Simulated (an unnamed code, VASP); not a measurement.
## Two plane-wave programs on PbO2

```xyz
3
Lattice="0.0000 2.7020 2.7020 2.7020 0.0000 2.7020 2.7020 2.7020 0.0000" Properties=species:S:1:pos:R:3 pbc="T T T"
Pb    0.0000    0.0000    0.0000
O     4.0530    4.0530    4.0530
O     1.3510    1.3510    1.3510
```

Alike in both runs: functional PBE-based screened hybrid with a share of 0.25 of exact exchange and HFSCREEN = 0.3; k mesh 5 × 5 × 5; occupations fermi-dirac, width 0.05 eV; no spin polarisation.

```csv
,VASP,unnamed code
version,VASP 6.6.1,unnamed code
potentials or method,"VASP PAW PBE potentials, release 64 (Pb_d, O)",unnamed-code PAW
plane-wave cutoff (eV),520,420
valence electrons in the cell,26,26
task,single point,band structure
```

The unnamed code gave:

- gap on the k mesh at the Fermi level (eV): none
- pressure (GPa): -10.6

Task: Estimate VASP's values.

Result: gap on the k mesh at the Fermi level (eV): none; pressure (GPa): -10.2.

VASP's potentials were made for PBE, not for PBE-based screened hybrid. A gap of «none» marks a metal or a gap that the smearing closes. The functional is the same, so the differences come from potentials, cutoffs and numerics.

The k mesh is coarse, so the values compare programs but aren't converged. Spin-orbit coupling is off throughout.

How long it took:

|  | VASP | unnamed code |
| --- | --- | --- |
| wall time | not given | 218 s |
| run on | 2 cores (one MPI rank each) | 2 threads |
| processor | Intel Xeon Platinum 8375C (Ice Lake) | Intel Xeon Platinum 8259CL (Skylake/Cascade Lake) |
| launch command | `mpirun -np 2 vasp_std > vasp.out` | `dft run input.yaml --threads 2 --pin off --max-ram 5632MiB --backend cpu --events-out ev --progress --plain --runs-dir out` |

Each time is that of a single run on a host shared with other jobs, which can slow it. A time includes anything else that the run computed. The unnamed code was a development build.
